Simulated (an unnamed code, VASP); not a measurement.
## TaF in VASP and in the unnamed code

```
Ta F
1.0
     3.04467    0.00000    0.00000
     0.00000    3.04467    0.00000
     0.00000    0.00000    3.04467
Ta F
1 1
Direct
  0.00000 0.00000 0.00000
  0.50000 0.50000 0.50000
```

Change from the starting cell: species swapped into the HfIr type (Pm-3m, No. 221).

Alike in both runs: functional PBE; k mesh 6 × 6 × 6; occupations gaussian, width 0.2 eV; no spin polarisation.

The unnamed code relaxed the structure, and its values are those at the end. VASP's run is a single point on that final structure, the one shown.

|  | VASP | unnamed code |
| --- | --- | --- |
| version | VASP 6.6.1 | unnamed code |
| potentials or method | VASP PAW PBE potentials, release 64 (Ta_pv, F) | scalar-relativistic, plane waves, PAW |
| plane-wave cutoff (eV) | 600 | 420 |
| valence electrons in the cell | 18 | 20 |

```csv
,VASP,unnamed code,unnamed code less VASP
gap on the k mesh at the Fermi level (eV),none,none,-
pressure (GPa),-0.7,-0.4,+0.23
```

A gap of «none» marks a metal or a gap that the smearing closes. VASP's potentials hold 18 valence electrons a cell and the unnamed code's 20, so a difference there can come from the potentials and not from the codes.

Neither program's run includes spin-orbit coupling.

Time and hardware:

|  | VASP | unnamed code |
| --- | --- | --- |
| wall time | not given | 2.9 s |
| run on | 1 core | 1 thread |
| processor | Intel Xeon Platinum 8375C (Ice Lake) | Arm Neoverse V2 |
| launch command | `mpirun -np 1 vasp_std > vasp.out` | `dft run input.yaml --threads 1 --pin off --max-ram 2560MiB --backend cpu --events-out ev --progress --plain --runs-dir out` |

Each time is that of a single run on a shared host, so it is rough. The unnamed code's time covers its whole relaxation, of 4 steps. The unnamed code was a development build.
